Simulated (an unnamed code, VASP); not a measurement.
**MgS in VASP and in the unnamed code**

File INCAR:

```
PREC = Accurate
ENCUT = 600
EDIFF = 1E-6
ISMEAR = 0
SIGMA = 0.1
LREAL = F
LASPH = T
NELM = 80
ALGO = Normal
ISIF = 3
LWAVE = F
LCHARG = F
GGA = PE
IBRION = 2
NSW = 90
EDIFFG = -0.04
```

Contents of KPOINTS:

```
regular mesh
0
Gamma
  4 4 4
```

POSCAR

```
MgS
1.0
    6.7064835600      0.0000000000      0.0000000000
    0.0000000000      6.7064835600      0.0000000000
    0.0000000000      0.0000000000      6.7064835600
Mg S
6 6
Direct
    0.5000000000      0.0000000000      0.7500000000
    0.7500000000      0.5000000000      0.0000000000
    0.0000000000      0.7500000000      0.5000000000
    0.5000000000      0.0000000000      0.2500000000
    0.2500000000      0.5000000000      0.0000000000
    0.0000000000      0.2500000000      0.5000000000
    0.0000000000      0.5000000000      0.7500000000
    0.7500000000      0.0000000000      0.5000000000
    0.5000000000      0.7500000000      0.0000000000
    0.0000000000      0.5000000000      0.2500000000
    0.2500000000      0.0000000000      0.5000000000
    0.5000000000      0.2500000000      0.0000000000
```

Input for the unnamed code:

```yaml
crystal:
  lattice:
    - [6.70648356, 0.0, 0.0]
    - [0.0, 6.70648356, 0.0]
    - [0.0, 0.0, 6.70648356]
  atoms:
    - { symbol: Mg, position: [0.5, 0.0, 0.75] }
    - { symbol: Mg, position: [0.75, 0.5, 0.0] }
    - { symbol: Mg, position: [0.0, 0.75, 0.5] }
    - { symbol: Mg, position: [0.5, 0.0, 0.25] }
    - { symbol: Mg, position: [0.25, 0.5, 0.0] }
    - { symbol: Mg, position: [0.0, 0.25, 0.5] }
    - { symbol: S, position: [0.0, 0.5, 0.75] }
    - { symbol: S, position: [0.75, 0.0, 0.5] }
    - { symbol: S, position: [0.5, 0.75, 0.0] }
    - { symbol: S, position: [0.0, 0.5, 0.25] }
    - { symbol: S, position: [0.25, 0.0, 0.5] }
    - { symbol: S, position: [0.5, 0.25, 0.0] }
basis:
  ecutwfc: 420
kpoints:
  mp_grid: { grid: [4, 4, 4] }
hamiltonian:
  xc: pbe
scf:
  occupations: { method: gaussian, width: 0.1 }
  lower_state_search: "off"
output:
  forces: true
  stress: true
  eigenvalues: true
relax:
  adjacent_minimum: "off"
  f_tol: 0.04
  max_steps: 70
  cell: { stress_tol: 0.4 }
```

Alike in both runs: task relaxation of cell and atoms; functional PBE; k mesh 4 × 4 × 4; occupations gaussian, width 0.1 eV; no spin polarisation.

|  | VASP | unnamed code |
| --- | --- | --- |
| version | VASP 6.6.1 | unnamed code |
| potentials or method | VASP PAW PBE potentials, release 64 (Mg, S) | scalar-relativistic, plane waves, PAW |
| plane-wave cutoff (eV) | 600 | 420 |
| valence electrons in the cell | 48 | 96 |

```csv
,VASP,unnamed code,unnamed code less VASP
"gap on the k mesh at the Fermi level, each at its own relaxed structure (eV)",3.05,3.06,+0.017
relaxed volume (Å³/atom),28.31,28.19,-0.123
relaxed length of the cell vector where the two differ most in proportion (Å),6.978,6.968,-0.0101
```

VASP's potentials hold 48 valence electrons a cell and the unnamed code's 96, so a difference there can come from the potentials and not from the codes.

How long it took:

|  | VASP | unnamed code |
| --- | --- | --- |
| wall time | not given | 54 s |
| run on | 1 core | 1 thread |
| processor | Intel Xeon Platinum 8375C (Ice Lake) | Arm Neoverse V1 |
| launch command | `mpirun -np 1 vasp_std > vasp.out` | `dft run input.yaml --threads 1 --pin off --max-ram 2560MiB --backend cpu --events-out ev --progress --plain --runs-dir out` |

Each run was timed once on a host shared with other jobs, which can slow it. The unnamed code's time covers its whole relaxation, of 4 steps. The unnamed code was a development build. These times show the scale of the cost.
